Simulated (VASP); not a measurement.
Write the native input for VASP 6.6.1 that does the following.

| Property | Result |
| --- | --- |
| Task | single point |
| Functional | PBE |
| Potentials or basis | VASP PAW PBE potentials, release 64 (Ti_sv, Mo_sv, Se) |
| Cutoff | 500 eV |
| k mesh | 3 × 3 × 2 |
| Occupations | gaussian, width 0.15 eV |
| Spin | collinear spin |
| Starting moments | [1.0, 1.0, 0.0, 0.0, 0.0] μB |
| Dipole correction | no |
| Further INCAR settings | ALGO = Normal; EDIFF = 1e-06; NBANDS = 34 |

The structure of TiMoSe3 lies in POSCAR:

```
TiMoSe3
1.0
    4.9094389362      0.0000000000      0.0000000000
    0.0000000000      4.9094389362      0.0000000000
    0.0000000000      0.0000000000      4.8378349372
Ti Mo Se
1 1 3
Direct
    0.0000000000      0.0000000000      0.2768288023
    0.0000000000      0.0000000000      0.8649671259
    0.0000000000      0.5000000000      0.6782216023
    0.5000000000      0.0000000000      0.6782216023
    0.5000000000      0.5000000000      0.4384499772
```

The cell was generated, and may not be a known phase.

One way to write it, as run:

INCAR

```
PREC = Accurate ; ENCUT = 500
EDIFF = 1E-6 ; ISMEAR = 0
SIGMA = 0.15 ; LREAL = F
LASPH = T ; NELM = 200
ALGO = Normal ; ISIF = 2
LWAVE = F ; LCHARG = T
ISPIN = 2 ; MAGMOM = 1 1 0 0 0
LORBIT = 11 ; LMAXMIX = 4
GGA = PE ; LELF = T
LVHAR = T ; NBANDS = 34
GGA_COMPAT = F
```

KPOINTS

```
Automatic mesh
0
Gamma
  3 3 2
```

Potentials or basis: VASP PAW PBE potentials, release 64 (Ti_sv, Mo_sv, Se).

The run is started by

```sh
$ cat potpaw_PBE.64/Ti_sv/POTCAR potpaw_PBE.64/Mo_sv/POTCAR potpaw_PBE.64/Se/POTCAR > POTCAR
$ mpirun -np 1 vasp_std > vasp.out
```

Results of the run:

| Property | Result |
| --- | --- |
| Pressure | 0.7 GPa |
| Largest force | 0.674 eV/Å |
| Band gap on the k mesh | zero (filled and empty bands overlap) |
| Net moment | 0.00 μB per cell |
| Valence electrons inside the program's atomic spheres | Ti 10.54; Mo 12.83; Se 3.78, 3.70 (each value once) |

Caveat: the k points lie up to 0.65 Å⁻¹ apart, too coarse for converged energies and pressures of a metal; atoms lie so close that the PAW spheres overlap strongly, which falsifies energies and pressures.

Run time: 48 s on 1 thread of Intel Xeon 8481C, with other jobs on the host, peak memory 0.25 GiB.
